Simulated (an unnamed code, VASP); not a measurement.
**Two plane-wave programs on TiTe2**

```
Ti Te
1.0
     3.87143    0.00000    0.00000
    -1.93571    3.35275    0.00000
     0.00000    0.00000    6.33555
Ti Te
1 2
Direct
  0.00000 0.00000 0.00000
  0.66667 0.33333 0.26280
  0.33333 0.66667 0.73720
```

Change from the starting cell: strain +0.025 along x and y, -0.025 along z, atoms carried along.

Alike in both runs: task single point; functional PBE; k mesh 12 × 12 × 8; occupations gaussian, width 0.15 eV; no spin polarisation.

|  | VASP | unnamed code |
| --- | --- | --- |
| version | VASP 6.6.1 | unnamed code |
| potentials or method | VASP PAW PBE potentials, release 64 (Ti_sv, Te) | scalar-relativistic, plane waves, PAW |
| plane-wave cutoff (eV) | 520 | 420 |
| valence electrons in the cell | 24 | 44 |

|  | VASP | unnamed code | unnamed code less VASP |
| --- | --- | --- | --- |
| gap on the k mesh at the Fermi level (eV) | none | none | - |
| pressure (GPa) | -0.4 | -0.4 | +0.02 |
| traceless stress, the component that is largest in VASP (GPa) | 1.92 | 1.92 | 0.000 |

A gap of «none» marks a metal or a gap that the smearing closes. With one functional, cell and mesh, what is left measures potentials, basis and numerics. VASP's potentials hold 24 valence electrons a cell and the unnamed code's 44, so a difference there can come from the potentials and not from the codes.

Neither program's run includes spin-orbit coupling.

Time and hardware:

|  | VASP | unnamed code |
| --- | --- | --- |
| wall time | not given | 20 s |
| run on | 1 core | 1 thread |
| processor | Intel Xeon Platinum 8259CL (Skylake/Cascade Lake) | Arm Neoverse V2 |
| launch command | `mpirun -np 1 vasp_std > vasp.out` | `dft run input.yaml --threads 1 --pin off --max-ram 2560MiB --backend cpu --events-out ev --progress --plain --runs-dir out` |

Each run was timed once on a host shared with other jobs, which can slow it. A time includes anything else that the run computed. The unnamed code was a development build. These times show the scale of the cost.
